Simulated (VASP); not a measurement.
# ZnO (Pm-3m) in VASP: relaxation of cell and atoms with PBE0

Aim: the relaxation of cell and atoms of ZnO with PBE0.

Everything below comes from runs of VASP 6.6.1. Logs are shortened: lines on timing, memory, paths and dates and some standing lists are left out, and cuts for length are marked.

**1. The cell of the first run**

Symmetry: Pm-3m, No. 221, cubic system. Conventional cell: a = 2.688 Å, b = 2.688 Å, c = 2.688 Å, α = 90.00°, β = 90.00°, γ = 90.00°. Within 3.1 Å of Zn (site symmetry m-3m) lie 8 O at 2.33 Å and 6 Zn at 2.69 Å. O (site symmetry m-3m) has 8 Zn at 2.33 Å and 6 O at 2.69 Å within 3.1 Å.

**2. Relaxation of cell and atoms, PBE0**

POSCAR

```
ZnO
1.0
    2.6882100000      0.0000000000      0.0000000000
    0.0000000000      2.6882100000      0.0000000000
    0.0000000000      0.0000000000      2.6882100000
Zn O
1 1
Direct
    0.0000000000      0.0000000000      0.0000000000
    0.5000000000      0.5000000000      0.5000000000
```

INCAR.step1

```
PREC     = Accurate       # precision mode
ENCUT    = 800            # plane-wave cutoff, eV
EDIFF    = 1E-5           # SCF threshold, eV
ISMEAR   = -1             # smearing method
SIGMA    = 0.05           # smearing width, eV
LREAL    = F              # projectors in reciprocal space
LASPH    = T              # aspherical terms in the spheres
NELM     = 120            # most SCF steps
ALGO     = Normal         # electronic algorithm
LWAVE    = T              # write WAVECAR
LCHARG   = F              # write CHGCAR
GGA      = PE             # functional
NBANDS   = 16             # bands
GGA_COMPAT= F            
IBRION   = 2              # ionic algorithm
ISIF     = 3              # what is computed and relaxed
EDIFFG   = -0.005         # ionic threshold
NELMIN   = 4            
NSW      = 100            # ionic steps
KPAR     = 8
```

INCAR.step2

```
PREC     = Accurate       # precision mode
ENCUT    = 800            # plane-wave cutoff, eV
EDIFF    = 1E-7           # SCF threshold, eV
ISMEAR   = -1             # smearing method
SIGMA    = 0.05           # smearing width, eV
LREAL    = F              # projectors in reciprocal space
LASPH    = T              # aspherical terms in the spheres
NELM     = 120            # most SCF steps
ALGO     = Normal         # electronic algorithm
ISIF     = 3              # what is computed and relaxed
LWAVE    = F              # write WAVECAR
LCHARG   = F              # write CHGCAR
GGA      = PE             # functional
LHFCALC  = T              # exact exchange
AEXX     = 0.25           # exact-exchange fraction
PRECFOCK = Normal       
IBRION   = 2              # ionic algorithm
NSW      = 60             # ionic steps
EDIFFG   = -0.01          # ionic threshold
ISTART   = 1            
GGA_COMPAT= F            
NELMIN   = 4            
KPAR     = 8
```

KPOINTS

```
regular mesh
0
Gamma
  5 5 5
```

Potentials or basis: VASP PAW PBE potentials, release 64 (Zn, O).

On the command line:

```console
> cat potpaw_PBE.64/Zn/POTCAR potpaw_PBE.64/O/POTCAR > POTCAR
> cp INCAR.step1 INCAR
> mpirun -np 8 vasp_std > vasp.out
> cp INCAR.step2 INCAR
> mpirun -np 8 vasp_std > vasp.out
```

OUTCAR:

```text
PREC = Accurate
   ENCUT = 800
   EDIFF = 1E-7
   ISMEAR = -1
   LREAL = F
   LASPH = T
   NELM = 120
   ISIF = 3
   GGA = PE
   LHFCALC = T
   AEXX = 0.25
   PRECFOCK = Normal
   IBRION = 2
   NSW = 60
   EDIFFG = -0.01
   ISTART = 1
   NELMIN = 4

 ion  position               nearest neighbor table
   1  0.000  0.000  0.000-   2 2.33   2 2.33   2 2.33   2 2.33   2 2.33   2 2.33   2 2.33   2 2.33

   2  0.500  0.500  0.500-   1 2.33   1 2.33   1 2.33   1 2.33   1 2.33   1 2.33   1 2.33   1 2.33

  LATTYP: Found a simple cubic cell.
 ALAT       =     2.6882100000

  Lattice vectors:

 A1 = (   2.6882100000,   0.0000000000,   0.0000000000)
 A2 = (   0.0000000000,   2.6882100000,   0.0000000000)
 A3 = (   0.0000000000,   0.0000000000,   2.6882100000)

Analysis of symmetry for initial positions (statically):
=====================================================================
 Subroutine PRICEL returns:
 Original cell was already a primitive cell.

 Routine SETGRP: Setting up the symmetry group for a
 simple cubic supercell.

 Subroutine GETGRP returns: Found 48 space group operations
 (whereof 48 operations were pure point group operations)
 out of a pool of 48 trial point group operations.

The static configuration has the point symmetry O_h .

Analysis of symmetry for dynamics (positions and initial velocities):
=====================================================================
 Subroutine PRICEL returns:
 Original cell was already a primitive cell.

 Routine SETGRP: Setting up the symmetry group for a
 simple cubic supercell.

 Subroutine GETGRP returns: Found 48 space group operations
 (whereof 48 operations were pure point group operations)
 out of a pool of 48 trial point group operations.

The dynamic configuration has the point symmetry O_h .

 Subroutine INISYM returns: Found 48 space group operations
 (whereof 48 operations are pure point group operations),
 and found     1 'primitive' translations

----------------------------------------------------------------------------------------

                                     Primitive cell

  volume of cell :      19.4263

  direct lattice vectors                    reciprocal lattice vectors
     2.688210000  0.000000000  0.000000000     0.371994747  0.000000000  0.000000000
     0.000000000  2.688210000  0.000000000     0.000000000  0.371994747  0.000000000
     0.000000000  0.000000000  2.688210000     0.000000000  0.000000000  0.371994747

  length of vectors
     2.688210000  2.688210000  2.688210000     0.371994747  0.371994747  0.371994747

  position of ions in fractional coordinates (direct lattice)
     0.000000000  0.000000000  0.000000000
     0.500000000  0.500000000  0.500000000

  ion indices of the primitive-cell ions
   primitive index   ion index
                 1           1
                 2           2

----------------------------------------------------------------------------------------

 KPOINTS: regular mesh

Automatic generation of k-mesh.
 Grid dimensions read from file:
 generate k-points for:    5    5    5

 Generating k-lattice:

  Cartesian coordinates                     Fractional coordinates (reciprocal lattice)
     0.074398949  0.000000000  0.000000000     0.200000000  0.000000000  0.000000000
     0.000000000  0.074398949  0.000000000     0.000000000  0.200000000  0.000000000
     0.000000000  0.000000000  0.074398949     0.000000000  0.000000000  0.200000000

  Length of vectors
     0.074398949  0.074398949  0.074398949

  Shift w.r.t. Gamma in fractional coordinates (k-lattice)
     0.000000000  0.000000000  0.000000000

 Subroutine IBZKPT returns following result:
 ===========================================

 Found     10 irreducible k-points:

 Following reciprocal coordinates:
            Coordinates               Weight
  0.000000  0.000000  0.000000      1.000000
  0.200000  0.000000  0.000000      6.000000
  0.400000  0.000000  0.000000      6.000000
  0.200000  0.200000  0.000000     12.000000
  0.400000  0.200000  0.000000     24.000000
  0.400000  0.400000  0.000000     12.000000
  0.200000  0.200000  0.200000      8.000000
  0.400000  0.200000  0.200000     24.000000
  0.400000  0.400000  0.200000     24.000000
  0.400000  0.400000  0.400000      8.000000
   k-points           NKPTS =     10   k-points in BZ     NKDIM =    125   number of bands    NBANDS=     13
   number of dos      NEDOS =    301   number of ions     NIONS =      2
   total plane-waves  NPLWV =  21952
   dimension x,y,z NGX =    28 NGY =   28 NGZ =   28
   dimension x,y,z NGXF=    56 NGYF=   56 NGZF=   56
   ions per type =               1   1
   NGX,Y,Z   is equivalent  to a cutoff of  17.32, 17.32, 17.32 a.u.
   NGXF,Y,Z  is equivalent  to a cutoff of  34.63, 34.63, 34.63 a.u.
 SYSTEM =  unknown system
   PREC   = accura    normal or accurate (medium, high low for compatibility)
   ISTART =      1    job   : 0-new  1-cont  2-samecut
   ICHARG =      0    charge: 1-file 2-atom 10-const
   ISPIN  =      1    spin polarized calculation?
   LNONCOLLINEAR =      F non collinear calculations
   LSORBIT =      F    spin-orbit coupling
   LASPH  =      T    aspherical Exc in radial PAW
   ENCUT  =  800.0 eV  58.80 Ry    7.67 a.u.   6.20  6.20  6.20*2*pi/ulx,y,z
   NELM   =    120;   NELMIN=  4; NELMDL=  0     # of ELM steps
   EDIFF  = 0.1E-06   stopping-criterion for ELM
   LREAL  =      F    real-space projection
   EDIFFG = -.1E-01   stopping-criterion for IOM
   NSW    =     60    number of steps for IOM
   IBRION =      2    ionic relax: 0-MD 1-quasi-New 2-CG
   NFREE  =      1    steps in history (QN), initial steepest desc. (CG)
   ISIF   =      3    stress and relaxation
   ISYM   =      3    0-nonsym 1-usesym 2-fastsym
   POTIM  = 0.5000    time-step for ionic-motion
   TEBEG  =    0.0;   TEEND  =   0.0 temperature during run
   PSTRESS=    0.0 pullay stress
   NELECT =      18.0000    total number of electrons
   NUPDOWN=      -1.0000    fix difference up-down
   EMIN   =  10.00;   EMAX   =-10.00  energy-range for DOS
   EFERMI =   0.00;   METHOD = LEGACY
   ISMEAR =    -1;   SIGMA  =   0.05  broadening in eV -4-tet -1-fermi 0-gaus
   EFERMI_NEDOS =   21; number of points for ismear=-14 and -15
   IALGO  =     38    algorithm
   IMIX   =      1    mixing-type and parameters
     AMIX     =   0.40;   BMIX     =  1.00
     AMIX_MAG =   1.60;   BMIX_MAG =  1.00
  volume/ion in A,a.u.               =       9.71        65.55
  Fermi-wavevector in a.u.,A,eV,Ry     =   1.596011  3.016023 34.657444  2.547250
  Thomas-Fermi vector in A             =   2.693840
   LORBIT       =      0    0 simple, 1 ext, 2 COOP (PROOUT), +10 PAW based schemes
   GGA     = PE    functional components
   LHFCALC =     T    Hartree Fock is set to
   PRECFOCK=normal    Normal, Fast or Accurate (Low or Medium for compatibility)
   ENCUT4O =  -1.0   cutoff for four orbital integrals eV
   NKREDX  =     1    reduce k-point grid by
   NKREDY  =     1    reduce k-point grid by
   NKREDZ  =     1    reduce k-point grid by
   AEXX    =    0.2500 exact exchange contribution
   HFSCREEN=    0.0000 screening length (either q_TF or 0.3 A-1)
   HFSCREENC=   0.0000 screening length for correlation (either q_TF or 0.3 A-1)
   ENCUTFOCK=  -1.0 apply spherical cutoff to Coloumb kernel
   IVDW    =     0    specifies the selected vdW correction
   LEPSILON=     F    determine dielectric tensor
   LRPA    =     F    only Hartree local field effects (RPA)
 conjugate gradient relaxation of ions
 non-spin polarized calculation
  energy-cutoff  :      800.00
  volume of cell :       19.43
 maximum number of plane-waves:      1021
 NGX is ok and might be reduce to    28

--------------------------------------- Ionic step        1  -------------------------------------------

 number of electron      17.9999997 magnetization

 Free energy of the ion-electron system (eV)
  ---------------------------------------------------
  ext. energy  EPLUGINS =         0.00000000
  ---------------------------------------------------
  free energy    TOTEN  =       -10.37300016 eV

  energy without entropy =      -10.37299994  energy(sigma->0) =      -10.37300005

 E-fermi :   2.3793     XC(G=0):  -9.7656

 val. band max:        1.6193096410   @ k =   0.4000   0.4000   0.0000
 cond. band min:       2.9568540552   @ k =   0.0000   0.0000   0.0000
 fundamental gap:      1.3375444142
 Fermi energy:         2.3793346912

 k-point     1 :       0.0000    0.0000    0.0000
  band No.  band energies     occupation
      1     -18.4209      2.00000
      2      -6.1982      2.00000
      3      -6.1981      2.00000
      4      -5.1882      2.00000
      5      -5.1882      2.00000
      6      -5.1882      2.00000
      7       0.5147      2.00000
      8       0.5147      2.00000
      9       0.5147      2.00000
     10       2.9569      0.00002
     11      18.2708      0.00000
     12      18.2708      0.00000
     13      22.2473      0.00000
[... 367 lines left out ...]
 POSITION                                       TOTAL-FORCE (eV/Angst)
 -----------------------------------------------------------------------------------
      0.00000      0.00000      0.00000         0.000000     -0.000000      0.000000
      1.31513      1.31513      1.31513        -0.000000      0.000000      0.000000
 -----------------------------------------------------------------------------------
    total drift:                               -0.000000      0.000000      0.000000

  FREE ENERGIE OF THE ION-ELECTRON SYSTEM (eV)
  ---------------------------------------------------
  free  energy   TOTEN  =       -10.3864898790 eV

  energy  without entropy=      -10.3864898766  energy(sigma->0) =      -10.38648988

--------------------------------------- Ionic step        3  -------------------------------------------

 number of electron      18.0000007 magnetization

 Free energy of the ion-electron system (eV)
  ---------------------------------------------------
  ext. energy  EPLUGINS =         0.00000000
  ---------------------------------------------------
  free energy    TOTEN  =       -10.39234292 eV

  energy without entropy =      -10.39234291  energy(sigma->0) =      -10.39234292

 E-fermi :   2.8935     XC(G=0):  -9.9531

 val. band max:        1.9686859900   @ k =   0.4000   0.2000   0.0000
 cond. band min:       3.6251346098   @ k =   0.0000   0.0000   0.0000
 fundamental gap:      1.6564486198
 Fermi energy:         2.8934999048

 k-point     1 :       0.0000    0.0000    0.0000
  band No.  band energies     occupation
      1     -18.3947      2.00000
      2      -5.8826      2.00000
      3      -5.8826      2.00000
      4      -4.7780      2.00000
      5      -4.7780      2.00000
      6      -4.7780      2.00000
      7       0.7904      2.00000
      8       0.7904      2.00000
      9       0.7904      2.00000
     10       3.6251      0.00000
     11      18.9042      0.00000
     12      18.9042      0.00000
     13      23.2685      0.00000
[... 164 lines left out ...]
 POSITION                                       TOTAL-FORCE (eV/Angst)
 -----------------------------------------------------------------------------------
      0.00000      0.00000      0.00000         0.000000     -0.000000      0.000000
      1.32518      1.32518      1.32518        -0.000000      0.000000     -0.000000
 -----------------------------------------------------------------------------------
    total drift:                               -0.000000      0.000000      0.000000

  FREE ENERGIE OF THE ION-ELECTRON SYSTEM (eV)
  ---------------------------------------------------
  free  energy   TOTEN  =       -10.3923429217 eV

  energy  without entropy=      -10.3923429093  energy(sigma->0) =      -10.39234292

 reached required accuracy - stopping structural energy minimisation
```

It took 9.6 min on 8 MPI ranks of Intel Xeon Platinum 8375C at 2.90GHz (Ice Lake), shared host; peak memory 0.17 GiB.

Results:

- Free energy: -10.3923 eV
- Relaxed volume: 9.31 Å³/atom
- Relaxed cell: a = 2.650 Å, b = 2.650 Å, c = 2.650 Å, α = 90.00°, β = 90.00°, γ = 90.00°
- Space group after relaxing (to 0.1 Å): Pm-3m (No. 221)
- Energy gained by relaxing: 9.7 meV/atom
- Ionic steps: 3
- Pressure after relaxing: 0.0 GPa
- Band gap on the k mesh: 1.66 eV (least direct gap 2.83 eV)

Step by step:
```
step  energy change (eV)  largest force (eV/Å)  pressure (GPa)  volume (Å³)
   1              0.0000                0.0000           -7.37        19.43
   2             -0.0135                0.0000            4.60        18.20
   3             -0.0193                0.0000           -0.02        18.62
```

Final structure:
```
Zn O
1.0
     2.65036    0.00000    0.00000
     0.00000    2.65036    0.00000
     0.00000    0.00000    2.65036
Zn O
1 1
Direct
  0.00000 0.00000 0.00000
  0.50000 0.50000 0.50000
```

Caveat: the k points lie up to 0.47 Å⁻¹ apart in the final cell; the PAW data sets were made with another functional, which shifts forces and pressure a little; an odd mesh through Γ misses points on the zone boundary, where band edges can lie.
